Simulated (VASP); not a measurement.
KF, 2 atoms in the cell. Symmetry: Pm-3m, No. 221, cubic system. Conventional cell: a = 3.179 Å, b = 3.179 Å, c = 3.179 Å, α = 90.00°, β = 90.00°, γ = 90.00°. Within 3.6 Å of K (site symmetry m-3m) lie 8 F at 2.75 Å and 6 K at 3.18 Å. F (site symmetry m-3m) has 8 K at 2.75 Å and 6 F at 3.18 Å within 3.6 Å. 

- Program: VASP 6.6.1
- Task: single point
- Functional: HSE06
- Potentials or basis: VASP PAW PBE potentials, release 64 (K_sv, F)
- Cutoff: 520 eV
- k mesh: 4 × 4 × 4
- Occupations: fermi-dirac, width 0.5 eV
- Spin: no spin polarisation
- Dipole correction: no
- Grid for exact exchange (PRECFOCK): Normal
- Further INCAR settings: ALGO = Normal; EDIFF = 1e-07; NBANDS = 15
- Share of exact exchange: 0.25
- Screening parameter: 0.2079 1/Å

Potentials or basis: VASP PAW PBE potentials, release 64 (K_sv, F).

The run is started by

```console
$ cat potpaw_PBE.64/K_sv/POTCAR potpaw_PBE.64/F/POTCAR > POTCAR
$ cp INCAR.step1 INCAR
$ mpirun -np 1 vasp_std > vasp.out
$ cp INCAR.step2 INCAR
$ mpirun -np 1 vasp_std > vasp.out
```

Hardware: 1 thread of AMD EPYC 7R13 Processor (Zen 3), with other jobs on the host.

Task: Estimate the wall time of this run.

Result: It took 5.5 min on 1 thread of AMD EPYC 7R13 Processor (Zen 3), on a shared host, peak memory 0.22 GiB. Counts: k points 10.
